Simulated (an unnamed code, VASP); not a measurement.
SiC: VASP beside the unnamed code

```xyz
2
Lattice="3.1230 0.0000 0.0000 -1.5615 2.7046 0.0000 0.0000 0.0000 28.0000" Properties=species:S:1:pos:R:3 pbc="T T T"
C     0.0000    1.8031   14.1430
Si    1.5615    0.9015   13.8570
```

Alike in both runs: task single point; functional r2SCAN; k mesh 9 × 9 × 1; occupations gaussian, width 0.02 eV; no spin polarisation.

```csv
,VASP,unnamed code
version,VASP 6.6.1,unnamed code
potentials or method,"VASP PAW PBE potentials, release 64 (C, Si), cutoff 580 eV","scalar-relativistic, plane waves, PAW"
valence electrons in the cell,8,8
```

VASP gave:

```
gap on the k mesh at the Fermi level (eV) : 2.25
least direct gap on the mesh (eV)         : 2.25
rms of the force components (eV/Å)        : 1.047
```

Q: Which values does the unnamed code return?

A: gap on the k mesh at the Fermi level (eV): 2.27; least direct gap on the mesh (eV): 2.27; rms of the force components (eV/Å): 1.039.

VASP's potentials were made for PBE, not for r2SCAN. Atom by atom the forces differ by 0.008 eV/Å (rms over components). With one functional, cell and mesh, what is left measures potentials, basis and numerics. The unnamed code's warnings: xc potential rough in thin density.

How long it took:

|  | VASP | unnamed code |
| --- | --- | --- |
| wall time | not given | 13 s |
| run on | 1 core | 1 thread |
| processor | Intel Xeon 6975P-C (Granite Rapids) | Arm Neoverse V1 |
| launch command | `mpirun -np 1 vasp_std > vasp.out` | `dft run input.yaml --threads 1 --pin off --max-ram 3072MiB --backend cpu --events-out ev --progress --plain --runs-dir out` |

Each time is that of a single run on a shared host, so it is rough. A run may also have computed things that aren't shown. The unnamed code was a development build.
